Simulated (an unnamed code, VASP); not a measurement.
One calculation of GaN, two programs

```
Ga N
1.0
     0.00000    2.12063    2.54475
     2.12063    0.00000    2.54475
     2.12063    2.12063    0.00000
Ga N
1 1
Direct
  0.00000 0.00000 0.00000
  0.75000 0.75000 0.75000
```

Alike in both runs: task single point; functional r2SCAN; k mesh 12 × 12 × 12; occupations gaussian, width 0.05 eV; no spin polarisation.

|  | VASP | unnamed code |
| --- | --- | --- |
| version | VASP 6.6.1 | unnamed code |
| potentials or method | VASP PAW PBE potentials, release 64 (Ga_d, N) | scalar-relativistic, plane waves, PAW |
| plane-wave cutoff (eV) | 520 | 500 |
| valence electrons in the cell | 18 | 18 |

|  | VASP | unnamed code | unnamed code less VASP |
| --- | --- | --- | --- |
| gap on the k mesh at the Fermi level (eV) | 1.52 | 1.53 | +0.006 |
| least direct gap on the mesh (eV) | 1.52 | 1.53 | +0.006 |
| pressure (GPa) | -2.0 | -3.1 | -1.09 |
| traceless stress, the component that is largest in VASP (GPa) | -23.69 | -23.98 | -0.286 |

VASP's potentials were made for PBE, not for r2SCAN. The functional is the same, so the differences come from potentials, cutoffs and numerics.

Run times:

|  | VASP | unnamed code |
| --- | --- | --- |
| wall time | not given | 7 s |
| run on | 1 core | 1 thread |
| processor | AMD EPYC 7R32 (Zen 2) | Intel Xeon Platinum 8488C (Sapphire Rapids) |
| launch command | `mpirun -np 1 vasp_std > vasp.out` | `dft run input.yaml --threads 1 --pin off --max-ram 2560MiB --backend cpu --events-out ev --progress --plain --runs-dir out` |

Each run was timed once on a host shared with other jobs, which can slow it. A run may also have computed things that aren't shown. The unnamed code was a development build.
